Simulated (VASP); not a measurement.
# Ni (Im-3m) in VASP: single point with LDA

Aim: the single point of Ni with LDA.

Everything below comes from runs of VASP 6.6.1. Logs are shortened: lines on timing, memory, paths and dates and some standing lists are left out, and cuts for length are marked.

### 1 The cell of the first run

The structure is cubic, space group Im-3m (No. 229). Conventional cell: a = 2.724 Å, b = 2.724 Å, c = 2.724 Å, α = 90.00°, β = 90.00°, γ = 90.00°. Within 3.1 Å of Ni (site symmetry m-3m) lie 14 Ni at 2.36 to 2.72 Å.

### 2 Single point, LDA

Input file INCAR:

```
SYSTEM = Ni
ALGO = Normal
EDIFF = 1E-7
ENCUT = 520
GGA = CA
ISIF = 2
ISMEAR = -1
LASPH = .TRUE.
LCHARG = .FALSE.
LREAL = .FALSE.
LWAVE = .FALSE.
NBANDS = 11
NELM = 100
PREC = Accurate
SIGMA = 0.13605693000000002
```

Input file KPOINTS:

```
k-points
0
G
  17 17 17
  0 0 0
```

Input file POSCAR:

```
Ni
1.0
   -1.3621221913      1.3621221913      1.3621221913
    1.3621221913     -1.3621221913      1.3621221913
    1.3621221913      1.3621221913     -1.3621221913
Ni
1
Direct
    0.0000000000      0.0000000000      0.0000000000
```

Potentials or basis: VASP PAW LDA potentials, release 64 (Ni).

Started as:

```sh
> cat potpaw_LDA.64/Ni/POTCAR > POTCAR
> mpirun -np 1 vasp_std > vasp.out
```

OUTCAR:

```text
SYSTEM = Ni
   EDIFF = 1E-7
   ENCUT = 520
   GGA = CA
   ISIF = 2
   ISMEAR = -1
   LASPH = .TRUE.
   LREAL = .FALSE.
   NELM = 100
   PREC = Accurate

 ion  position               nearest neighbor table
   1  0.000  0.000  0.000-

  LATTYP: Found a body centered cubic cell.
 ALAT       =     2.7242443826

  Lattice vectors:

 A1 = (  -1.3621221913,   1.3621221913,   1.3621221913)
 A2 = (   1.3621221913,  -1.3621221913,   1.3621221913)
 A3 = (   1.3621221913,   1.3621221913,  -1.3621221913)

Analysis of symmetry for initial positions (statically):
=====================================================================
 Subroutine PRICEL returns:
 Original cell was already a primitive cell.

 Routine SETGRP: Setting up the symmetry group for a
 body centered cubic supercell.

 Subroutine GETGRP returns: Found 48 space group operations
 (whereof 48 operations were pure point group operations)
 out of a pool of 48 trial point group operations.

The static configuration has the point symmetry O_h .

Analysis of symmetry for dynamics (positions and initial velocities):
=====================================================================
 Subroutine PRICEL returns:
 Original cell was already a primitive cell.

 Routine SETGRP: Setting up the symmetry group for a
 body centered cubic supercell.

 Subroutine GETGRP returns: Found 48 space group operations
 (whereof 48 operations were pure point group operations)
 out of a pool of 48 trial point group operations.

The dynamic configuration has the point symmetry O_h .

 Subroutine INISYM returns: Found 48 space group operations
 (whereof 48 operations are pure point group operations),
 and found     1 'primitive' translations

----------------------------------------------------------------------------------------

                                     Primitive cell

  volume of cell :      10.1090

  direct lattice vectors                    reciprocal lattice vectors
    -1.362122191  1.362122191  1.362122191     0.000000000  0.367074263  0.367074263
     1.362122191 -1.362122191  1.362122191     0.367074263  0.000000000  0.367074263
     1.362122191  1.362122191 -1.362122191     0.367074263  0.367074263  0.000000000

  length of vectors
     2.359264841  2.359264841  2.359264841     0.519121402  0.519121402  0.519121402

  position of ions in fractional coordinates (direct lattice)
     0.000000000  0.000000000  0.000000000

  ion indices of the primitive-cell ions
   primitive index   ion index
                 1           1

----------------------------------------------------------------------------------------

 KPOINTS: k-points

Automatic generation of k-mesh.
 Grid dimensions read from file:
 generate k-points for:   17   17   17

 Generating k-lattice:

  Cartesian coordinates                     Fractional coordinates (reciprocal lattice)
     0.000000000  0.021592604  0.021592604     0.058823529  0.000000000  0.000000000
     0.021592604  0.000000000  0.021592604     0.000000000  0.058823529  0.000000000
     0.021592604  0.021592604  0.000000000     0.000000000  0.000000000  0.058823529

  Length of vectors
     0.030536553  0.030536553  0.030536553

  Shift w.r.t. Gamma in fractional coordinates (k-lattice)
     0.000000000  0.000000000  0.000000000

 Subroutine IBZKPT returns following result:
 ===========================================

 Found    165 irreducible k-points:

 Following reciprocal coordinates:
            Coordinates               Weight
  0.000000  0.000000  0.000000      1.000000
  0.058824  0.000000  0.000000     12.000000
  0.117647  0.000000  0.000000     12.000000
  0.176471  0.000000  0.000000     12.000000
  0.235294  0.000000  0.000000     12.000000
  0.294118  0.000000  0.000000     12.000000
[... 16 lines left out ...]
  0.411765  0.117647  0.000000     48.000000
  0.176471  0.176471  0.000000     24.000000
 [... further k-points ...]
   k-points           NKPTS =    165   k-points in BZ     NKDIM =    165   number of bands    NBANDS=     11
   number of dos      NEDOS =    301   number of ions     NIONS =      1
   total plane-waves  NPLWV =   5832
   dimension x,y,z NGX =    18 NGY =   18 NGZ =   18
   dimension x,y,z NGXF=    36 NGYF=   36 NGZF=   36
   ions per type =               1
   NGX,Y,Z   is equivalent  to a cutoff of  12.68, 12.68, 12.68 a.u.
   NGXF,Y,Z  is equivalent  to a cutoff of  25.37, 25.37, 25.37 a.u.
 SYSTEM =  Ni
   PREC   = accura    normal or accurate (medium, high low for compatibility)
   ISTART =      0    job   : 0-new  1-cont  2-samecut
   ICHARG =      2    charge: 1-file 2-atom 10-const
   ISPIN  =      1    spin polarized calculation?
   LNONCOLLINEAR =      F non collinear calculations
   LSORBIT =      F    spin-orbit coupling
   LASPH  =      T    aspherical Exc in radial PAW
   ENCUT  =  520.0 eV  38.22 Ry    6.18 a.u.   4.39  4.39  4.39*2*pi/ulx,y,z
   NELM   =    100;   NELMIN=  2; NELMDL= -5     # of ELM steps
   EDIFF  = 0.1E-06   stopping-criterion for ELM
   LREAL  =      F    real-space projection
   EDIFFG = 0.1E-05   stopping-criterion for IOM
   NSW    =      0    number of steps for IOM
   IBRION =     -1    ionic relax: 0-MD 1-quasi-New 2-CG
   NFREE  =      0    steps in history (QN), initial steepest desc. (CG)
   ISIF   =      2    stress and relaxation
   ISYM   =      2    0-nonsym 1-usesym 2-fastsym
   POTIM  = 0.5000    time-step for ionic-motion
   TEBEG  =    0.0;   TEEND  =   0.0 temperature during run
   PSTRESS=    0.0 pullay stress
   NELECT =      10.0000    total number of electrons
   NUPDOWN=      -1.0000    fix difference up-down
   EMIN   =  10.00;   EMAX   =-10.00  energy-range for DOS
   EFERMI =   0.00;   METHOD = LEGACY
   ISMEAR =    -1;   SIGMA  =   0.14  broadening in eV -4-tet -1-fermi 0-gaus
   EFERMI_NEDOS =   21; number of points for ismear=-14 and -15
   IALGO  =     38    algorithm
   IMIX   =      4    mixing-type and parameters
     AMIX     =   0.40;   BMIX     =  1.00
     AMIX_MAG =   1.60;   BMIX_MAG =  1.00
  volume/ion in A,a.u.               =      10.11        68.22
  Fermi-wavevector in a.u.,A,eV,Ry     =   1.631193  3.082508 36.202268  2.660792
  Thomas-Fermi vector in A             =   2.723370
   LORBIT       =      0    0 simple, 1 ext, 2 COOP (PROOUT), +10 PAW based schemes
   GGA     = CA    functional components
   LHFCALC =     F    Hartree Fock is set to
   AEXX    =    0.0000 exact exchange contribution
   IVDW    =     0    specifies the selected vdW correction
   LEPSILON=     F    determine dielectric tensor
   LRPA    =     F    only Hartree local field effects (RPA)
 non-spin polarized calculation
  energy-cutoff  :      520.00
  volume of cell :       10.11
 maximum number of plane-waves:       279
 NGX is ok and might be reduce to    18
   NGX =  9   NGY =  9   NGZ =  9

 number of electron      10.0000010 magnetization

 Free energy of the ion-electron system (eV)
  ---------------------------------------------------
  ext. energy  EPLUGINS =         0.00000000
  ---------------------------------------------------
  free energy    TOTEN  =        -6.53812391 eV

  energy without entropy =       -6.42305101  energy(sigma->0) =       -6.48058746

 E-fermi :   9.9862     XC(G=0): -14.0515

 val. band max:        9.9811028163   @ k =  -0.4118  -0.4706   0.0588
 cond. band min:      10.0018668226   @ k =  -0.2353   0.3529   0.0588
 fundamental gap:      0.0207640062
 Fermi energy:         9.9862190601

 k-point     1 :       0.0000    0.0000    0.0000
  band No.  band energies     occupation
      1       0.6377      2.00000
      2       7.8272      2.00000
      3       7.8272      2.00000
      4       7.8272      2.00000
      5       9.3415      1.98265
      6       9.3415      1.98265
      7      37.2628      0.00000
      8      37.2628      0.00000
      9      37.2628      0.00000
     10      42.7110      0.00000
     11      42.7110      0.00000

 k-point     2 :       0.0588    0.0000    0.0000
  band No.  band energies     occupation
      1       0.7892      2.00000
      2       7.7893      2.00000
      3       7.8240      2.00000
      4       7.9012      2.00000
      5       9.3026      1.98694
      6       9.3444      1.98228
      7      36.1350      0.00000
      8      37.0136      0.00000
      9      37.1039      0.00000
     10      41.6720      0.00000
     11      42.0786      0.00000

 k-point     3 :       0.1176    0.0000    0.0000
  band No.  band energies     occupation
      1       1.2359      2.00000
      2       7.6814      2.00000
      3       7.8045      2.00000
      4       8.1168      2.00000
      5       9.2102      1.99335
      6       9.3541      1.98099
      7      33.5724      0.00000
      8      36.1091      0.00000
      9      36.7230      0.00000
     10      39.7930      0.00000
     11      40.6846      0.00000

 k-point     4 :       0.1765    0.0000    0.0000
  band No.  band energies     occupation
      1       1.9497      2.00000
      2       7.5207      2.00000
      3       7.7514      2.00000
      4       8.4554      1.99997
      5       9.1249      1.99645
      6       9.3720      1.97834
      7      30.5112      0.00000
      8      34.7132      0.00000
      9      36.2787      0.00000
     10      37.6502      0.00000
     11      39.7873      0.00000
[... 239 lines left out ...]
 k-point    22 :       0.3529    0.1176    0.0000
  band No.  band energies     occupation
      1       5.3293      2.00000
      2       6.8772      2.00000
      3       8.1653      2.00000
      4       9.2218      1.99277
      5       9.6644      1.82834
      6      11.2413      0.00020
      7      19.2899      0.00000
      8      27.0705      0.00000
      9      30.8588      0.00000
     10      36.8965      0.00000
     11      42.0858      0.00000

 k-point    23 :       0.4118    0.1176    0.0000
  band No.  band energies     occupation
      1       5.4221      2.00000
      2       6.8191      2.00000
      3       8.5127      1.99996
      4       9.2538      1.99086
      5       9.7828      1.63369
      6      12.0318      0.00000
      7      17.5945      0.00000
      8      26.7379      0.00000
      9      30.4567      0.00000
     10      36.8207      0.00000
     11      42.1047      0.00000

 k-point    24 :       0.1765    0.1765    0.0000
  band No.  band energies     occupation
      1       4.1563      2.00000
      2       7.2247      2.00000
      3       7.3006      2.00000
      4       9.0023      1.99855
      5       9.4937      1.94784
      6       9.8371      1.49903
      7      26.1054      0.00000
      8      26.9719      0.00000
      9      32.8198      0.00000
     10      37.7640      0.00000
     11      41.3809      0.00000

 [... further k-points ...]
[... 5 lines left out ...]
  --------------------------------------------------------------------------------------
  -------------------------------------------------------------------------------------
  Total       -0.0338028     -0.0338028     -0.0338028      0.0000000     -0.0000000      0.0000000
  in kB       -5.3574199     -5.3574199     -5.3574199      0.0000000     -0.0000000      0.0000000
  external PRESSURE =      -5.3574199 kB  Pullay stress =       0.0000000 kB

 VOLUME and BASIS-vectors are now :
 -----------------------------------------------------------------------------
  energy-cutoff  :      520.00
  volume of cell :       10.11
      direct lattice vectors                 reciprocal lattice vectors
    -1.362122191  1.362122191  1.362122191     0.000000000  0.367074263  0.367074263
     1.362122191 -1.362122191  1.362122191     0.367074263  0.000000000  0.367074263
     1.362122191  1.362122191 -1.362122191     0.367074263  0.367074263  0.000000000

 POSITION                                       TOTAL-FORCE (eV/Angst)
 -----------------------------------------------------------------------------------
      0.00000      0.00000      0.00000         0.000000     -0.000000      0.000000
 -----------------------------------------------------------------------------------
    total drift:                                0.000000      0.000000      0.000000

  FREE ENERGIE OF THE ION-ELECTRON SYSTEM (eV)
  ---------------------------------------------------
  free  energy   TOTEN  =        -6.5381239105 eV

  energy  without entropy=       -6.4230510061  energy(sigma->0) =       -6.48058746
```

Run time: 12 s. Hardware: 1 thread of Intel Xeon 6975P-C, shared host; peak memory 0.12 GiB.

Results:

* Free energy: -6.5381 eV
* Pressure: -0.5 GPa
* Band gap on the k mesh: zero (band 5 reaches 10.36 eV, above the bottom of band 6 at 9.27 eV)

Caveat: the run has no spin polarisation.
